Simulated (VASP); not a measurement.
# Ga3Sb (I4/mmm) in VASP: notebook

Runs on Ga3Sb. Level: PBEsol. Tasks: single point.

Everything below comes from runs of VASP 6.6.1. Logs are shortened: lines on timing, memory, paths and dates and some standing lists are left out, and cuts for length are marked.

## (1) The cell of the first run

The structure is tetragonal, space group I4/mmm (No. 139). Conventional cell: a = 4.318 Å, b = 4.318 Å, c = 9.521 Å, α = 90.00°, β = 90.00°, γ = 90.00°. Ga (site symmetry -4m2) has 8 Ga at 3.05 to 3.21 Å and 4 Sb at 3.21 Å within 4.0 Å. Within 4.0 Å of Ga (site symmetry 4/mmm) lie 4 Sb at 3.05 Å and 8 Ga at 3.21 Å. Within 4.0 Å of Sb (site symmetry 4/mmm) lie 12 Ga at 3.05 to 3.21 Å.

## (2) Single point, PBEsol

File INCAR:

```
SYSTEM = Ga3Sb
PREC     = Accurate       ! precision mode
ENCUT    = 520            ! plane-wave cutoff, eV
EDIFF    = 1E-6           ! SCF threshold, eV
ISMEAR   = 0              ! smearing method
SIGMA    = 0.1            ! smearing width, eV
LREAL    = .FALSE.        ! projectors in reciprocal space
LASPH    = .TRUE.         ! aspherical terms in the spheres
NELM     = 100            ! most SCF steps
ALGO     = Normal         ! electronic algorithm
ISIF     = 2              ! what is computed and relaxed
LWAVE    = .FALSE.        ! write WAVECAR
LCHARG   = .FALSE.        ! write CHGCAR
GGA      = PS             ! functional
NBANDS   = 30             ! bands
```

File KPOINTS:

```
Automatic mesh
0
G
  1 1 1
  0 0 0
```

File POSCAR:

```
Ga3Sb
1.0
   -2.1587990000      2.1587990000      4.7604840000
    2.1587990000     -2.1587990000      4.7604840000
    2.1587990000      2.1587990000     -4.7604840000
Ga Sb
3 1
Direct
    0.7500000000      0.2500000000      0.5000000000
    0.2500000000      0.7500000000      0.5000000000
    0.5000000000      0.5000000000      0.0000000000
    0.0000000000      0.0000000000      0.0000000000
```

Potentials or basis: VASP PAW PBE potentials, release 64 (Ga_d, Sb).

The run is started by

```
> cat potpaw_PBE.64/Ga_d/POTCAR potpaw_PBE.64/Sb/POTCAR > POTCAR
> mpirun -np 1 vasp_gam > vasp.out
```

OUTCAR:

```text
SYSTEM = Ga3Sb
   PREC = Accurate
   ENCUT = 520
   EDIFF = 1E-6
   ISMEAR = 0
   LREAL = .FALSE.
   LASPH = .TRUE.
   NELM = 100
   ISIF = 2
   GGA = PS

 ion  position               nearest neighbor table
   1  0.750  0.250  0.500-   4 3.21   4 3.21   4 3.21   4 3.21
   2  0.250  0.750  0.500-   4 3.21   4 3.21   4 3.21   4 3.21
   3  0.500  0.500  0.000-   4 3.05   4 3.05   4 3.05   4 3.05
   4  0.000  0.000  0.000-   3 3.05   3 3.05   3 3.05   3 3.05   2 3.21   1 3.21   2 3.21   2 3.21
                             1 3.21   1 3.21   2 3.21   1 3.21

  LATTYP: Found a body centered tetragonal cell.
 ALAT       =     4.3175980000
 C/A-ratio  =     2.2051538842

  Lattice vectors:

 A1 = (  -2.1587990000,   2.1587990000,   4.7604840000)
 A2 = (   2.1587990000,  -2.1587990000,   4.7604840000)
 A3 = (   2.1587990000,   2.1587990000,  -4.7604840000)

Analysis of symmetry for initial positions (statically):
=====================================================================
 Subroutine PRICEL returns:
 Original cell was already a primitive cell.

 Routine SETGRP: Setting up the symmetry group for a
 body centered tetragonal supercell.

 Subroutine GETGRP returns: Found 16 space group operations
 (whereof 16 operations were pure point group operations)
 out of a pool of 16 trial point group operations.

The static configuration has the point symmetry D_4h.

Analysis of symmetry for dynamics (positions and initial velocities):
=====================================================================
 Subroutine PRICEL returns:
 Original cell was already a primitive cell.

 Routine SETGRP: Setting up the symmetry group for a
 body centered tetragonal supercell.

 Subroutine GETGRP returns: Found 16 space group operations
 (whereof 16 operations were pure point group operations)
 out of a pool of 16 trial point group operations.

The dynamic configuration has the point symmetry D_4h.

 Subroutine INISYM returns: Found 16 space group operations
 (whereof 16 operations are pure point group operations),
 and found     1 'primitive' translations

----------------------------------------------------------------------------------------

                                     Primitive cell

  volume of cell :      88.7433

  direct lattice vectors                    reciprocal lattice vectors
    -2.158799000  2.158799000  4.760484000     0.000000000  0.231610261  0.105031337
     2.158799000 -2.158799000  4.760484000     0.231610261  0.000000000  0.105031337
[... 67 lines left out ...]
   EDIFFG = 0.1E-04   stopping-criterion for IOM
   NSW    =      0    number of steps for IOM
   IBRION =     -1    ionic relax: 0-MD 1-quasi-New 2-CG
   NFREE  =      0    steps in history (QN), initial steepest desc. (CG)
   ISIF   =      2    stress and relaxation
   ISYM   =      2    0-nonsym 1-usesym 2-fastsym
   POTIM  = 0.5000    time-step for ionic-motion
   TEBEG  =    0.0;   TEEND  =   0.0 temperature during run
   PSTRESS=    0.0 pullay stress
   NELECT =      44.0000    total number of electrons
   NUPDOWN=      -1.0000    fix difference up-down
   EMIN   =  10.00;   EMAX   =-10.00  energy-range for DOS
   EFERMI =   0.00;   METHOD = LEGACY
   ISMEAR =     0;   SIGMA  =   0.10  broadening in eV -4-tet -1-fermi 0-gaus
   EFERMI_NEDOS =   21; number of points for ismear=-14 and -15
   IALGO  =     38    algorithm
   IMIX   =      4    mixing-type and parameters
     AMIX     =   0.40;   BMIX     =  1.00
     AMIX_MAG =   1.60;   BMIX_MAG =  1.00
  volume/ion in A,a.u.               =      22.19       149.72
  Fermi-wavevector in a.u.,A,eV,Ry     =   1.295728  2.448571 22.842976  1.678911
  Thomas-Fermi vector in A             =   2.427229
   LORBIT       =      0    0 simple, 1 ext, 2 COOP (PROOUT), +10 PAW based schemes
   GGA     = PS    functional components
   LHFCALC =     F    Hartree Fock is set to
   AEXX    =    0.0000 exact exchange contribution
   IVDW    =     0    specifies the selected vdW correction
   LEPSILON=     F    determine dielectric tensor
   LRPA    =     F    only Hartree local field effects (RPA)
 non-spin polarized calculation
 Gauss-broadening in eV      SIGMA  =   0.10
  energy-cutoff  :      520.00
  volume of cell :       88.74
 maximum number of plane-waves:      1199
 NGX is ok and might be reduce to    42

 number of electron      44.0000012 magnetization

 Free energy of the ion-electron system (eV)
  ---------------------------------------------------
  ext. energy  EPLUGINS =         0.00000000
  ---------------------------------------------------
  free energy    TOTEN  =        -6.41259896 eV

  energy without entropy =       -6.27558607  energy(sigma->0) =       -6.34409251

 E-fermi :   4.9152     XC(G=0): -10.4438

 val. band max:        4.8445115301   @ k =   0.0000   0.0000   0.0000
 cond. band min:       4.9857929568   @ k =   0.0000   0.0000   0.0000
 fundamental gap:      0.1412814266
 Fermi energy:         4.9151527030

 k-point     1 :       0.0000    0.0000    0.0000
  band No.  band energies     occupation
      1      -9.4915      2.00000
      2      -9.4379      2.00000
      3      -9.2709      2.00000
      4      -9.2439      2.00000
      5      -9.2439      2.00000
      6      -9.2432      2.00000
[... 22 lines left out ...]
     29      13.7405      0.00000
     30      13.8876      0.00000

------------------------ aborting loop because EDIFF is reached ----------------------------------------

  FORCE on cell =-STRESS in cart. coord.  units (eV):
  Direction    XX          YY          ZZ          XY          YZ          ZX
  --------------------------------------------------------------------------------------
  -------------------------------------------------------------------------------------
  Total        9.7131585      9.7131585     22.0025034      0.0000000     -0.0000000      0.0000000
  in kB      175.3620211    175.3620211    397.2346840      0.0000000     -0.0000000      0.0000000
  external PRESSURE =     249.3195754 kB  Pullay stress =       0.0000000 kB

 VOLUME and BASIS-vectors are now :
 -----------------------------------------------------------------------------
  energy-cutoff  :      520.00
  volume of cell :       88.74
      direct lattice vectors                 reciprocal lattice vectors
    -2.158799000  2.158799000  4.760484000     0.000000000  0.231610261  0.105031337
     2.158799000 -2.158799000  4.760484000     0.231610261  0.000000000  0.105031337
     2.158799000  2.158799000 -4.760484000     0.231610261  0.231610261  0.000000000

 POSITION                                       TOTAL-FORCE (eV/Angst)
 -----------------------------------------------------------------------------------
      0.00000      2.15880      2.38024         0.000000      0.000000      0.000000
      2.15880      0.00000      2.38024        -0.000000      0.000000     -0.000000
      0.00000      0.00000      4.76048        -0.000000     -0.000000      0.000000
      0.00000      0.00000      0.00000        -0.000000     -0.000000      0.000000
 -----------------------------------------------------------------------------------
    total drift:                               -0.000000      0.000000      0.000000

  FREE ENERGIE OF THE ION-ELECTRON SYSTEM (eV)
  ---------------------------------------------------
  free  energy   TOTEN  =        -6.4125989611 eV

  energy  without entropy=       -6.2755860672  energy(sigma->0) =       -6.34409251
```

OSZICAR:

```text
N       E                     dE             d eps       ncg     rms          rms(c)
DAV:   1     0.334974535272E+03    0.33497E+03   -0.23317E+04    68   0.273E+03
DAV:   2     0.354677664210E+02   -0.29951E+03   -0.29092E+03    68   0.459E+02
DAV:   3    -0.543584362656E+01   -0.40904E+02   -0.37852E+02    72   0.134E+02
[... 36 lines left out ...]
DAV:  40    -0.641263347646E+01   -0.22949E-04   -0.28455E-06    52   0.916E-03    0.487E-02
DAV:  41    -0.641259991509E+01    0.33561E-04   -0.63725E-06    44   0.136E-02    0.782E-03
DAV:  42    -0.641260095240E+01   -0.10373E-05   -0.57556E-07    50   0.430E-03    0.121E-02
DAV:  43    -0.641259903840E+01    0.19140E-05   -0.23743E-07    36   0.303E-03    0.424E-03
DAV:  44    -0.641259896111E+01    0.77284E-07   -0.67335E-08    30   0.171E-03
   1 F= -.64125990E+01 E0= -.63440925E+01  d E =-.137013E+00
```

stdout:

```text
POSCAR found type information on POSCAR GaSb
 POSCAR found :  2 types and       4 ions
 scaLAPACK will be used
 -----------------------------------------------------------------------------
|                                                                             |
|                                                                             |
|     You enforced a specific xc type in the INCAR file but a different       |
|     I HOPE YOU KNOW WHAT YOU ARE DOING!                                     |
|                                                                             |
 -----------------------------------------------------------------------------

 LDA part: xc-table for (Slater+PW92), standard interpolation
 POSCAR, INCAR and KPOINTS ok, starting setup
 FFT: planning ... GRIDC
 FFT: planning ... GRID_SOFT
 FFT: planning ... GRID
 WAVECAR not read
 entering main loop
```

It took 59 s on 1 thread of Intel Xeon Platinum 8259CL at 2.50GHz (Skylake/Cascade Lake), shared host; peak memory 0.24 GiB.

What came out:

```
Free energy : -6.4126 eV
Pressure    : 24.9 GPa
```

Stress tensor (GPa, compression positive):
```
17.54  0.00  0.00
 0.00 17.54  0.00
 0.00  0.00 39.72
```

Levels at points of the mesh, in eV from the Fermi level:
| k point | band 19 | band 20 | band 21 | band 22 | band 23 | band 24 | band 25 | band 26 |
| --- | --- | --- | --- | --- | --- | --- | --- | --- |
| (0.00, 0.00, 0.00) | -1.48 | -1.42 | -0.07 | -0.07 | 0.07 | 0.07 | 1.72 | 2.50 |

Caveat: the k points lie up to 1.60 Å⁻¹ apart, too coarse for converged energies, forces and pressures; the PAW data sets were made with another functional, which shifts forces and pressure a little; spin-orbit coupling is left out, which moves the levels of the heavy elements.

## (3) Single point, PBEsol

File INCAR:

```
SYSTEM = Ga3Sb
  ALGO = Fast
  EDIFF = 1E-6
  ENCUT = 520
  GGA = PS
  ISIF = 2
  ISMEAR = 0
  LASPH = .True.
  LCHARG = .False.
  LREAL = .False.
  LWAVE = .False.
  NBANDS = 30
  NELM = 100
  PREC = Accurate
  SIGMA = 0.1
```

File KPOINTS:

```
k-points
0
Gamma
  2 2 2
  0 0 0
```

POSCAR is that of step 2.

Potentials or basis: VASP PAW PBE potentials, release 64 (Ga_d, Sb).

The run is started by

```
> cat potpaw_PBE.64/Ga_d/POTCAR potpaw_PBE.64/Sb/POTCAR > POTCAR
> mpirun -np 1 vasp_std > vasp.out
```

It took 36 s on 1 thread of Intel Xeon Platinum 8259CL at 2.50GHz (Skylake/Cascade Lake), shared host; peak memory 0.24 GiB.

It converged, with:

- Free energy: -12.6675 eV
- Pressure: 2.8 GPa
- Band gap on the k mesh: zero (bands 22 and 23 overlap by 2.39 eV)

Stress tensor (GPa, compression positive):
```
  9.50   0.00   0.00
  0.00   9.50   0.00
  0.00   0.00 -10.54
```

Levels at points of the mesh, in eV from the Fermi level:
| k point | band 19 | band 20 | band 21 | band 22 | band 23 | band 24 | band 25 | band 26 |
| --- | --- | --- | --- | --- | --- | --- | --- | --- |
| (0.00, 0.00, 0.00) | -2.87 | -1.72 | -1.49 | -1.49 | -0.12 | -0.12 | 1.07 | 1.47 |
| (0.50, 0.00, 0.00) | -4.86 | -0.62 | -0.33 | -0.04 | 0.64 | 1.78 | 2.93 | 3.39 |
| (0.50, 0.50, 0.00) | -4.93 | -4.43 | -3.90 | -0.40 | 0.09 | 0.41 | 1.25 | 6.61 |
| (0.50, 0.50, 0.50) | -2.68 | -2.68 | -2.21 | 2.28 | 2.83 | 2.83 | 4.09 | 4.18 |

Caveat: the k points lie up to 0.80 Å⁻¹ apart, too coarse for converged energies and pressures of a metal; the PAW data sets were made with another functional, which shifts forces and pressure a little; spin-orbit coupling is left out, which moves the levels of the heavy elements.

## (4) Single point, PBEsol

File INCAR:

```
ALGO = Normal
EDIFF = 1E-7
ENCUT = 520
GGA = PS
ISIF = 2
ISMEAR = 0
LASPH = T
LCHARG = T
LELF = T
LREAL = F
LVHAR = T
LWAVE = F
NBANDS = 30
NELM = 100
PREC = Accurate
SIGMA = 0.1
```

File KPOINTS:

```
k-points
0
Gamma
  4 4 4
```

POSCAR is that of step 3.

The run is started by

```
> cat potpaw_PBE.64/Ga_d/POTCAR potpaw_PBE.64/Sb/POTCAR > POTCAR
> mpirun -np 1 vasp_std > vasp.out
```

Wall time 94 s (1 thread of Intel Xeon Platinum 8259CL at 2.50GHz (Skylake/Cascade Lake), shared host); peak memory 0.26 GiB.

It converged, with:

```yaml
Free_energy: -14.2287 eV
Pressure: -3.6 GPa
Band_gap_on_the_k_mesh: zero (bands 22 and 23 overlap by 4.50 eV)
```

Stress tensor (GPa, compression positive):
```
-2.63  0.00  0.00
 0.00 -2.63  0.00
 0.00  0.00 -5.42
```

Levels at points of the mesh, in eV from the Fermi level:
```tsv
k point	band 20	band 21	band 22	band 23	band 24	band 25
(0.00, 0.00, 0.00)	-2.16	-1.94	-1.94	-0.50	-0.50	0.74
(0.50, 0.00, 0.00)	-1.08	-0.73	-0.44	0.26	1.34	2.54
(0.50, 0.50, 0.00)	-4.88	-4.27	-0.86	-0.30	0.05	0.83
(0.50, 0.50, 0.50)	-3.10	-2.66	1.87	2.40	2.40	3.65
```

Caveat: the k points lie up to 0.40 Å⁻¹ apart, too coarse for converged energies and pressures of a metal; the PAW data sets were made with another functional, which shifts forces and pressure a little; spin-orbit coupling is left out, which moves the levels of the heavy elements.

## (5) Single point, PBEsol

File INCAR:

```
SYSTEM = Ga3Sb
  PREC = Accurate
  ENCUT = 520
  EDIFF = 1E-6
  ISMEAR = 0
  SIGMA = 0.1
  LREAL = .FALSE.
  LASPH = .TRUE.
  NELM = 80
  ALGO = Normal
  ISIF = 2
  LWAVE = .FALSE.
  LCHARG = .TRUE.
  GGA = PS
  LELF = .TRUE.
  LVHAR = .TRUE.
  NBANDS = 30
```

File KPOINTS:

```
regular mesh
0
G
  6 6 6
  0 0 0
```

POSCAR is that of step 4.

The run is started by

```
> cat potpaw_PBE.64/Ga_d/POTCAR potpaw_PBE.64/Sb/POTCAR > POTCAR
> mpirun -np 1 vasp_std > vasp.out
```

Wall time 3.1 min (1 thread of Intel Xeon Platinum 8259CL at 2.50GHz (Skylake/Cascade Lake), shared host); peak memory 0.28 GiB.

The run converged. Its results:

* Free energy: -14.2598 eV
* Pressure: -3.2 GPa
* Band gap on the k mesh: zero (bands 22 and 23 overlap by 3.85 eV)

Stress tensor (GPa, compression positive):
```
-2.28  0.00  0.00
 0.00 -2.28  0.00
 0.00  0.00 -5.04
```

Levels at points of the mesh, in eV from the Fermi level:
```csv
k point,band 18,band 19,band 20,band 21,band 22,band 23,band 24,band 25,band 26,band 27
"(0.00, 0.00, 0.00)",-3.81,-2.97,-1.89,-1.73,-1.73,-0.24,-0.24,0.99,1.26,4.48
"(0.50, 0.00, 0.00)",-5.41,-5.02,-0.88,-0.49,-0.19,0.52,1.55,2.78,3.24,3.34
"(0.50, 0.50, 0.00)",-5.66,-5.08,-4.66,-4.02,-0.62,-0.04,0.29,1.08,6.49,6.50
"(0.50, 0.50, 0.50)",-3.75,-2.88,-2.88,-2.39,2.07,2.65,2.65,3.91,4.00,4.35
```

Caveat: the cell stands under tension; the PAW data sets were made with another functional, which shifts forces and pressure a little; spin-orbit coupling is left out, which moves the levels of the heavy elements.

## (6) Summary

```csv
k mesh,gap on the mesh (eV),pressure (GPa)
1 × 1 × 1,-,24.9
2 × 2 × 2,none,2.8
4 × 4 × 4,none,-3.6
6 × 6 × 6,none,-3.2
```

Alike in all rows: task single point; level PBEsol; potentials or basis VASP PAW PBE potentials, release 64 (Ga_d, Sb); no spin polarisation; cell as given; cutoff (eV) 520; smearing gaussian 0.1 eV.

Caveats: some runs use coarse meshes; the PAW data sets were made with another functional, which shifts forces and pressure a little; spin-orbit coupling is left out, which moves the levels of the heavy elements; the cell stands under tension (at least some runs).

Absolute energies hang on the potentials; compare differences alone.

The gap in the log of VASP goes by the Fermi energy; the results here count the filled bands.